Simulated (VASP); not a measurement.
# NbC4 (Im-3m) in VASP: a series of runs

Runs on NbC4. Level: PBE. Tasks: relaxation of cell and atoms, single point.

Program: VASP 6.6.1. These are calculated values, not measurements. Logs are shortened: lines on timing, memory, paths and dates and some standing lists are left out, and cuts for length are marked.

## 1. The cell of the first run

It takes space group Im-3m (No. 229, cubic). The conventional cell has a = 4.926 Å, b = 4.926 Å, c = 4.926 Å, α = 90.00°, β = 90.00°, γ = 90.00°. Nb (site symmetry m-3m) has 8 C at 2.13 Å within 2.8 Å. Within 2.8 Å of C (site symmetry -3m) lie 2 Nb at 2.13 Å and 6 C at 2.46 Å.

The cell was generated, and may not be a known phase.

## 2. Relaxation of cell and atoms, PBE

File INCAR:

```
SYSTEM = NbC4
ALGO = Normal ; EDIFF = 1E-7
EDIFFG = -0.04 ; ENCUT = 600
GGA = PE ; GGA_COMPAT = .FALSE.
IBRION = 2 ; ISIF = 3
ISMEAR = 0 ; LASPH = .TRUE.
LCHARG = .FALSE. ; LREAL = .FALSE.
LWAVE = .FALSE. ; NELM = 120
NELMIN = 4 ; NSW = 90
PREC = Accurate ; SIGMA = 0.1
```

File KPOINTS:

```
k-points
0
G
  6 6 6
  0 0 0
```

File POSCAR:

```
NbC4
1.0
   -2.4630088393      2.4630088393      2.4630088393
    2.4630088393     -2.4630088393      2.4630088393
    2.4630088393      2.4630088393     -2.4630088393
Nb C
1 4
Direct
    0.0000000000      0.0000000000      0.0000000000
    0.5000000000      0.5000000000      0.5000000000
    0.0000000000      0.0000000000      0.5000000000
    0.0000000000      0.5000000000      0.0000000000
    0.5000000000      0.0000000000      0.0000000000
```

Potentials or basis: VASP PAW PBE potentials, release 64 (Nb_sv, C).

On the command line:

```console
cat potpaw_PBE.64/Nb_sv/POTCAR potpaw_PBE.64/C/POTCAR > POTCAR
mpirun -np 1 vasp_std > vasp.out
```

OUTCAR:

```text
SYSTEM = NbC4
   EDIFF = 1E-7
   EDIFFG = -0.04
   ENCUT = 600
   GGA = PE
   IBRION = 2
   ISIF = 3
   ISMEAR = 0
   LASPH = .TRUE.
   LREAL = .FALSE.
   NELM = 120
   NELMIN = 4
   NSW = 90
   PREC = Accurate

 ion  position               nearest neighbor table
   1  0.000  0.000  0.000-   2 2.13   3 2.13   4 2.13   5 2.13   3 2.13   4 2.13   5 2.13   2 2.13

   2  0.500  0.500  0.500-   1 2.13   1 2.13
   3  0.000  0.000  0.500-   1 2.13   1 2.13
   4  0.000  0.500  0.000-   1 2.13   1 2.13
   5  0.500  0.000  0.000-   1 2.13   1 2.13

  LATTYP: Found a body centered cubic cell.
 ALAT       =     4.9260176786

  Lattice vectors:

 A1 = (  -2.4630088393,   2.4630088393,   2.4630088393)
 A2 = (   2.4630088393,  -2.4630088393,   2.4630088393)
 A3 = (   2.4630088393,   2.4630088393,  -2.4630088393)

Analysis of symmetry for initial positions (statically):
=====================================================================
 Subroutine PRICEL returns:
 Original cell was already a primitive cell.

 Routine SETGRP: Setting up the symmetry group for a
 body centered cubic supercell.

 Subroutine GETGRP returns: Found 48 space group operations
 (whereof 48 operations were pure point group operations)
 out of a pool of 48 trial point group operations.

The static configuration has the point symmetry O_h .

Analysis of symmetry for dynamics (positions and initial velocities):
=====================================================================
 Subroutine PRICEL returns:
 Original cell was already a primitive cell.

 Routine SETGRP: Setting up the symmetry group for a
 body centered cubic supercell.

 Subroutine GETGRP returns: Found 48 space group operations
 (whereof 48 operations were pure point group operations)
 out of a pool of 48 trial point group operations.

The dynamic configuration has the point symmetry O_h .

 Subroutine INISYM returns: Found 48 space group operations
 (whereof 48 operations are pure point group operations),
 and found     1 'primitive' translations

----------------------------------------------------------------------------------------

                                     Primitive cell

  volume of cell :      59.7665

  direct lattice vectors                    reciprocal lattice vectors
    -2.463008839  2.463008839  2.463008839     0.000000000  0.203003738  0.203003738
     2.463008839 -2.463008839  2.463008839     0.203003738  0.000000000  0.203003738
     2.463008839  2.463008839 -2.463008839     0.203003738  0.203003738  0.000000000

  length of vectors
     4.266056449  4.266056449  4.266056449     0.287090639  0.287090639  0.287090639

  position of ions in fractional coordinates (direct lattice)
     0.000000000  0.000000000  0.000000000
     0.500000000  0.500000000  0.500000000
     0.000000000  0.000000000  0.500000000
     0.000000000  0.500000000  0.000000000
     0.500000000  0.000000000  0.000000000

  ion indices of the primitive-cell ions
   primitive index   ion index
                 1           1
                 2           2
                 3           3
                 4           4
                 5           5

----------------------------------------------------------------------------------------

 KPOINTS: k-points

Automatic generation of k-mesh.
 Grid dimensions read from file:
 generate k-points for:    6    6    6

 Generating k-lattice:

  Cartesian coordinates                     Fractional coordinates (reciprocal lattice)
     0.000000000  0.033833956  0.033833956     0.166666667  0.000000000  0.000000000
     0.033833956  0.000000000  0.033833956     0.000000000  0.166666667  0.000000000
     0.033833956  0.033833956  0.000000000     0.000000000  0.000000000  0.166666667

  Length of vectors
     0.047848440  0.047848440  0.047848440

  Shift w.r.t. Gamma in fractional coordinates (k-lattice)
     0.000000000  0.000000000  0.000000000

 Subroutine IBZKPT returns following result:
 ===========================================

 Found     16 irreducible k-points:

 Following reciprocal coordinates:
            Coordinates               Weight
  0.000000  0.000000  0.000000      1.000000
  0.166667  0.000000  0.000000     12.000000
  0.333333  0.000000  0.000000     12.000000
  0.500000  0.000000  0.000000      6.000000
  0.166667  0.166667  0.000000     24.000000
  0.333333  0.166667  0.000000     48.000000
[... 8 lines left out ...]
  0.500000  0.500000  0.333333     12.000000
  0.500000  0.500000  0.500000      1.000000
   k-points           NKPTS =     16   k-points in BZ     NKDIM =     16   number of bands    NBANDS=     18
   number of dos      NEDOS =    301   number of ions     NIONS =      5
   total plane-waves  NPLWV =  46656
   dimension x,y,z NGX =    36 NGY =   36 NGZ =   36
   dimension x,y,z NGXF=    72 NGYF=   72 NGZF=   72
   ions per type =               1   4
   NGX,Y,Z   is equivalent  to a cutoff of  14.03, 14.03, 14.03 a.u.
   NGXF,Y,Z  is equivalent  to a cutoff of  28.06, 28.06, 28.06 a.u.
 SYSTEM =  NbC4
   PREC   = accura    normal or accurate (medium, high low for compatibility)
   ISTART =      0    job   : 0-new  1-cont  2-samecut
   ICHARG =      2    charge: 1-file 2-atom 10-const
   ISPIN  =      1    spin polarized calculation?
   LNONCOLLINEAR =      F non collinear calculations
   LSORBIT =      F    spin-orbit coupling
   LASPH  =      T    aspherical Exc in radial PAW
   ENCUT  =  600.0 eV  44.10 Ry    6.64 a.u.   8.52  8.52  8.52*2*pi/ulx,y,z
   NELM   =    120;   NELMIN=  4; NELMDL= -5     # of ELM steps
   EDIFF  = 0.1E-06   stopping-criterion for ELM
   LREAL  =      F    real-space projection
   EDIFFG = -.4E-01   stopping-criterion for IOM
   NSW    =     90    number of steps for IOM
   IBRION =      2    ionic relax: 0-MD 1-quasi-New 2-CG
   NFREE  =      1    steps in history (QN), initial steepest desc. (CG)
   ISIF   =      3    stress and relaxation
   ISYM   =      2    0-nonsym 1-usesym 2-fastsym
   POTIM  = 0.5000    time-step for ionic-motion
   TEBEG  =    0.0;   TEEND  =   0.0 temperature during run
   PSTRESS=    0.0 pullay stress
   NELECT =      29.0000    total number of electrons
   NUPDOWN=      -1.0000    fix difference up-down
   EMIN   =  10.00;   EMAX   =-10.00  energy-range for DOS
   EFERMI =   0.00;   METHOD = LEGACY
   ISMEAR =     0;   SIGMA  =   0.10  broadening in eV -4-tet -1-fermi 0-gaus
   EFERMI_NEDOS =   21; number of points for ismear=-14 and -15
   IALGO  =     38    algorithm
   IMIX   =      4    mixing-type and parameters
     AMIX     =   0.40;   BMIX     =  1.00
     AMIX_MAG =   1.60;   BMIX_MAG =  1.00
  volume/ion in A,a.u.               =      11.95        80.66
  Fermi-wavevector in a.u.,A,eV,Ry     =   1.286436  2.431012 22.516522  1.654918
  Thomas-Fermi vector in A             =   2.418511
   LORBIT       =      0    0 simple, 1 ext, 2 COOP (PROOUT), +10 PAW based schemes
   GGA     = PE    functional components
   LHFCALC =     F    Hartree Fock is set to
   AEXX    =    0.0000 exact exchange contribution
   IVDW    =     0    specifies the selected vdW correction
   LEPSILON=     F    determine dielectric tensor
   LRPA    =     F    only Hartree local field effects (RPA)
 conjugate gradient relaxation of ions
 non-spin polarized calculation
 Gauss-broadening in eV      SIGMA  =   0.10
  energy-cutoff  :      600.00
  volume of cell :       59.77
 maximum number of plane-waves:      2006
 NGX is ok and might be reduce to    36

--------------------------------------- Ionic step        1  -------------------------------------------

 number of electron      29.0000001 magnetization

 Free energy of the ion-electron system (eV)
  ---------------------------------------------------
  ext. energy  EPLUGINS =         0.00000000
  ---------------------------------------------------
  free energy    TOTEN  =       -34.16583780 eV

  energy without entropy =      -34.14165178  energy(sigma->0) =      -34.15374479

------------------------ aborting loop because EDIFF is reached ----------------------------------------

  FORCE on cell =-STRESS in cart. coord.  units (eV):
  Direction    XX          YY          ZZ          XY          YZ          ZX
  --------------------------------------------------------------------------------------
  -------------------------------------------------------------------------------------
  Total        0.2880033      0.2880033      0.2880033      0.0000000      0.0000000     -0.0000000
  in kB        7.7205847      7.7205847      7.7205847      0.0000000      0.0000000     -0.0000000
  external PRESSURE =       7.7205847 kB  Pullay stress =       0.0000000 kB

 VOLUME and BASIS-vectors are now :
 -----------------------------------------------------------------------------
  energy-cutoff  :      600.00
  volume of cell :       59.77
      direct lattice vectors                 reciprocal lattice vectors
    -2.463008839  2.463008839  2.463008839     0.000000000  0.203003738  0.203003738
     2.463008839 -2.463008839  2.463008839     0.203003738  0.000000000  0.203003738
     2.463008839  2.463008839 -2.463008839     0.203003738  0.203003738  0.000000000
[... 40 lines left out ...]
 POSITION                                       TOTAL-FORCE (eV/Angst)
 -----------------------------------------------------------------------------------
      0.00000      0.00000      4.93971        -0.000000      0.000000      0.000000
      1.23493      1.23493      1.23493         0.000000     -0.000000      0.000000
      1.23493      1.23493     -1.23493         0.000000     -0.000000     -0.000000
      1.23493      3.70478      1.23493         0.000000     -0.000000     -0.000000
     -1.23493      1.23493      1.23493         0.000000     -0.000000     -0.000000
 -----------------------------------------------------------------------------------
    total drift:                                0.000000     -0.000000      0.000000

  FREE ENERGIE OF THE ION-ELECTRON SYSTEM (eV)
  ---------------------------------------------------
  free  energy   TOTEN  =       -34.1659944448 eV

  energy  without entropy=      -34.1419322390  energy(sigma->0) =      -34.15396334

--------------------------------------- Ionic step        3  -------------------------------------------

 number of electron      29.0000001 magnetization

 Free energy of the ion-electron system (eV)
  ---------------------------------------------------
  ext. energy  EPLUGINS =         0.00000000
  ---------------------------------------------------
  free energy    TOTEN  =       -34.16647413 eV

  energy without entropy =      -34.14236293  energy(sigma->0) =      -34.15441853

 E-fermi :   5.4286     XC(G=0): -10.9626

 val. band max:        5.4175711568   @ k =   0.3333   0.1667   0.0000
 cond. band min:       5.4762167053   @ k =   0.3333   0.1667   0.1667
 fundamental gap:      0.0586455485
 Fermi energy:         5.4286173586

 k-point     1 :       0.0000    0.0000    0.0000
  band No.  band energies     occupation
      1     -49.0597      2.00000
      2     -25.3143      2.00000
      3     -25.3143      2.00000
      4     -25.3143      2.00000
      5      -7.7215      2.00000
      6      -3.4737      2.00000
[... 10 lines left out ...]
     17       8.1876      0.00000
     18       8.1879      0.00000
[... 335 lines left out ...]
 POSITION                                       TOTAL-FORCE (eV/Angst)
 -----------------------------------------------------------------------------------
      0.00000      0.00000     -0.00000         0.000000      0.000000      0.000000
      1.23333      1.23333      1.23333        -0.000000     -0.000000      0.000000
      1.23333      1.23333     -1.23333        -0.000000      0.000000     -0.000000
      1.23333     -1.23333      1.23333         0.000000     -0.000000      0.000000
     -1.23333      1.23333      1.23333        -0.000000     -0.000000     -0.000000
 -----------------------------------------------------------------------------------
    total drift:                               -0.000000     -0.000000      0.000000

  FREE ENERGIE OF THE ION-ELECTRON SYSTEM (eV)
  ---------------------------------------------------
  free  energy   TOTEN  =       -34.1664741259 eV

  energy  without entropy=      -34.1423629346  energy(sigma->0) =      -34.15441853

 reached required accuracy - stopping structural energy minimisation
```

It took 69 s on 1 thread of Intel Xeon (Emerald Rapids), shared host; peak memory 0.22 GiB.

What came out:

```
Free energy                           : -34.1665 eV
Relaxed volume                        : 12.01 Å³/atom
Relaxed cell                          : a = 4.272 Å, b = 4.272 Å, c = 4.272 Å, α = 109.47°, β = 109.47°, γ = 109.47°
Space group after relaxing (to 0.1 Å) : Im-3m (No. 229)
Energy gained by relaxing             : 0.1 meV/atom
Ionic steps                           : 3
Pressure after relaxing               : 0.0 GPa
Band gap on the k mesh                : zero (an odd number of electrons rules out a gap without spin polarisation)
```

The path:
```tsv
step	energy change (eV)	largest force (eV/Å)	pressure (GPa)	volume (Å³)
1	0.0000	0.0000	0.77	59.77
2	-0.0002	0.0000	-0.66	60.27
3	-0.0006	0.0000	0.00	60.03
```

Final structure:
```
CELL_PARAMETERS angstrom
-2.46666 2.46666 2.46666
2.46666 -2.46666 2.46666
2.46666 2.46666 -2.46666
ATOMIC_POSITIONS crystal
Nb 0.00000 0.00000 0.00000
C 0.50000 0.50000 0.50000
C 0.00000 0.00000 0.50000
C 0.00000 0.50000 0.00000
C 0.50000 0.00000 0.00000
```

Levels at points of the mesh, in eV from the Fermi level:
```csv
k point,band 10,band 11,band 12,band 13,band 14,band 15,band 16,band 17,band 18
"(0.00, 0.00, 0.00)",-2.78,-2.78,-2.19,-2.19,-2.19,0.41,0.41,2.76,2.76
"(0.50, 0.00, 0.00)",-4.02,-2.90,-2.82,-2.28,-0.35,-0.32,0.96,0.99,1.63
"(0.50, 0.50, 0.50)",-5.33,-5.12,-4.66,-4.66,-4.66,2.19,2.19,2.19,4.12
```

Caveat: an odd number of electrons without spin polarisation forces a metal; a magnetic or distorted state may lie lower.

## 3. Single point, PBE

This run uses another cell than the first one, of 12.04 Å³/atom.

File INCAR:

```
ALGO     = Normal         # electronic algorithm
EDIFF    = 1E-6           # SCF threshold, eV
ENCUT    = 600            # plane-wave cutoff, eV
GGA      = PE             # functional
GGA_COMPAT= False        
ISIF     = 2              # what is computed and relaxed
ISMEAR   = 0              # smearing method
LASPH    = True           # aspherical terms in the spheres
LCHARG   = False          # write CHGCAR
LREAL    = False          # projectors in reciprocal space
LWAVE    = False          # write WAVECAR
NBANDS   = 22             # bands
NELM     = 120            # most SCF steps
PREC     = Accurate       # precision mode
SIGMA    = 0.1            # smearing width, eV
```

File KPOINTS:

```
k-points
0
Gamma
  6 6 6
```

POSCAR, as its differences from that of step 2:

```diff
@@ -2,5 +2,5 @@
 1.0
-   -2.4630088393      2.4630088393      2.4630088393
-    2.4630088393     -2.4630088393      2.4630088393
-    2.4630088393      2.4630088393     -2.4630088393
+   -2.4690353249      2.4690353249      2.4690353249
+    2.4690353249     -2.4690353249      2.4690353249
+    2.4690353249      2.4690353249     -2.4690353249
 Nb C
```

Potentials or basis: VASP PAW PBE potentials, release 64 (Nb_sv, C).

On the command line:

```console
cat potpaw_PBE.64/Nb_sv/POTCAR potpaw_PBE.64/C/POTCAR > POTCAR
mpirun -np 1 vasp_std > vasp.out
```

Run time: 25 s. Hardware: 1 thread of Intel Xeon 8481C, shared host; peak memory 0.21 GiB.

The run converged. Its results:

| Quantity | Value |
| --- | --- |
| Free energy | -34.1666 eV |
| Pressure | -0.5 GPa |
| Band gap on the k mesh | zero (an odd number of electrons rules out a gap without spin polarisation) |

Levels at points of the mesh, in eV from the Fermi level:
```tsv
k point	band 12	band 13	band 14	band 15	band 16	band 17
(0.00, 0.00, 0.00)	-2.19	-2.19	-2.19	0.41	0.41	2.75
(0.50, 0.00, 0.00)	-2.81	-2.27	-0.35	-0.32	0.96	0.98
(0.50, 0.50, 0.50)	-4.65	-4.65	-4.65	2.18	2.18	2.18
```

Caveat: an odd number of electrons without spin polarisation forces a metal; a magnetic or distorted state may lie lower.

The gap in the log of VASP goes by the Fermi energy; the results here count the filled bands.